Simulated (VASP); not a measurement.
A run of VASP 6.6.1 is set up as follows.

The input INCAR:

```
ALGO = Normal ; EDIFF = 1E-6
ENCUT = 600 ; GGA = PS
GGA_COMPAT = F ; ISIF = 2
ISMEAR = -1 ; LASPH = T
LCHARG = F ; LREAL = F
LWAVE = F ; NBANDS = 12
NELM = 120 ; PREC = Accurate
SIGMA = 0.15
```

Contents of KPOINTS:

```
k-points
0
Gamma
  18 18 14
```

File POSCAR:

```
SiO
1.0
    2.6678359040      0.0000000000      0.0000000000
   -1.3339179520      2.3104136660      0.0000000000
    0.0000000000      0.0000000000      3.0921276376
Si O
1 1
Direct
    0.6666666667      0.3333333333      0.0000000000
    0.0000000000      0.0000000000      0.5000000000
```

Potentials or basis: VASP PAW PBE potentials, release 64 (Si, O).

The run is started by

```sh
$ cat potpaw_PBE.64/Si/POTCAR potpaw_PBE.64/O/POTCAR > POTCAR
$ mpirun -np 1 vasp_std > vasp.out
```

Question: Predict the pressure.

Answer: 0.1 GPa.

Question: Estimate the band gap on the k mesh.

Answer: Zero (bands 5 and 6 overlap by 3.78 eV).

Stress tensor (GPa, compression positive):
```
0.02 0.00 0.00
0.00 0.02 0.00
0.00 0.00 0.19
```

Caveat: the PAW data sets were made with another functional, which shifts forces and pressure a little.

The PBEsol single point behind this (2 atoms in its input) took 37 s of wall time on one MPI rank of Intel Xeon 8259CL. The host was shared, so the time is rough.
